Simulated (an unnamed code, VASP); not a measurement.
## One calculation of SiO2, two programs

File POSCAR:

```
SiO2
1.0
    4.9755888200      0.0000000000      0.0000000000
    0.0000000000      4.9755888200      0.0000000000
    0.0000000000      0.0000000000      6.9008894400
Si O
4 8
Direct
    0.1967534400      0.1967534400      0.0000000000
    0.3032465600      0.6967534400      0.7500000000
    0.6967534400      0.3032465600      0.2500000000
    0.8032465600      0.8032465600      0.5000000000
    0.6103870700      0.7382423700      0.6820415600
    0.3896129300      0.2617576300      0.1820415600
    0.7382423700      0.6103870700      0.3179584400
    0.2382423700      0.8896129300      0.9320415600
    0.2617576300      0.3896129300      0.8179584400
    0.1103870700      0.7617576300      0.5679584400
    0.8896129300      0.2382423700      0.0679584400
    0.7617576300      0.1103870700      0.4320415600
```

The input INCAR.step1:

```
PREC = Accurate
ENCUT = 520
ISMEAR = -1
SIGMA = 0.02
LREAL = F
LASPH = T
NELM = 100
ALGO = Normal
ISIF = 2
LWAVE = T
LCHARG = F
GGA = PE
EDIFF = 1E-5
NBANDS = 44
```

INCAR.step2

```
PREC = Accurate
ENCUT = 520
EDIFF = 1E-8
ISMEAR = -1
SIGMA = 0.02
LREAL = F
LASPH = T
NELM = 100
ALGO = Normal
ISIF = 2
LWAVE = F
LCHARG = F
GGA = PE
LHFCALC = T
HFSCREEN = 0.2079
PRECFOCK = Fast
LEFG = T
ISTART = 1
NBANDS = 44
```

KPOINTS

```
regular mesh
0
Gamma
  3 3 3
```

Input for the unnamed code:

```yaml
crystal:
  lattice:
    - [4.97558882, 0.0, 0.0]
    - [0.0, 4.97558882, 0.0]
    - [0.0, 0.0, 6.90088944]
  atoms:
    - { symbol: Si, position: [0.19675344, 0.19675344, 0.0] }
    - { symbol: Si, position: [0.30324656, 0.69675344, 0.75] }
    - { symbol: Si, position: [0.69675344, 0.30324656, 0.25] }
    - { symbol: Si, position: [0.80324656, 0.80324656, 0.5] }
    - { symbol: O, position: [0.61038707, 0.73824237, 0.68204156] }
    - { symbol: O, position: [0.38961293, 0.26175763, 0.18204156] }
    - { symbol: O, position: [0.73824237, 0.61038707, 0.31795844] }
    - { symbol: O, position: [0.23824237, 0.88961293, 0.93204156] }
    - { symbol: O, position: [0.26175763, 0.38961293, 0.81795844] }
    - { symbol: O, position: [0.11038707, 0.76175763, 0.56795844] }
    - { symbol: O, position: [0.88961293, 0.23824237, 0.06795844] }
    - { symbol: O, position: [0.76175763, 0.11038707, 0.43204156] }
kpoints:
  mp_grid: { grid: [3, 3, 3] }
scf:
  occupations: { method: fermi_dirac, width: 0.02 }
hamiltonian:
  xc: hse06
  pseudopotentials: { kind: paw, frozen_core: stored }
output:
  forces: true
  stress: true
  populations: true
  efg: { quadrupole_moments_barn: { O: -0.02558 } }
```

Alike in both runs: task electric field gradients; functional HSE06; k mesh 3 × 3 × 3; occupations fermi-dirac, width 0.02 eV; no spin polarisation.

|  | VASP | unnamed code |
| --- | --- | --- |
| version | VASP 6.6.1 | unnamed code |
| potentials or method | VASP PAW PBE potentials, release 64 (Si, O) | plane-wave PAW, scalar-relativistic |
| plane-wave cutoff (eV) | 520 | 420 |
| valence electrons in the cell | 64 | 64 |

```tsv
	VASP	unnamed code	unnamed code less VASP
gap on the k mesh at the Fermi level (eV)	7.52	7.52	-0.003
pressure (GPa)	0.0	-0.1	-0.15
traceless stress, the component that is largest in VASP (GPa)	-0.08	-0.04	+0.036
rms of the force components (eV/Å)	0.039	0.037	-0.0022
size of Vzz on the site where it differs most (V/Å²)	90.8	97.4	+6.58
```

Atom by atom the forces differ by 0.011 eV/Å (rms over components). The unnamed code's warnings: stress exchange threshold loose, stress scf threshold loose.

The k mesh is coarse, so the values compare programs but aren't converged.

Cost of the runs:

- unnamed code: 44 s of wall time on 1 thread of an AMD EPYC 9R14 (Zen 4), started by `dft run input.yaml --threads 1 --pin off --max-ram 3072MiB --backend cpu --events-out ev --progress --plain --runs-dir out`.

Each time is that of a single run on a shared host, so it is rough. A time includes anything else that the run computed. The unnamed code was a development build. These times show the scale of the cost.
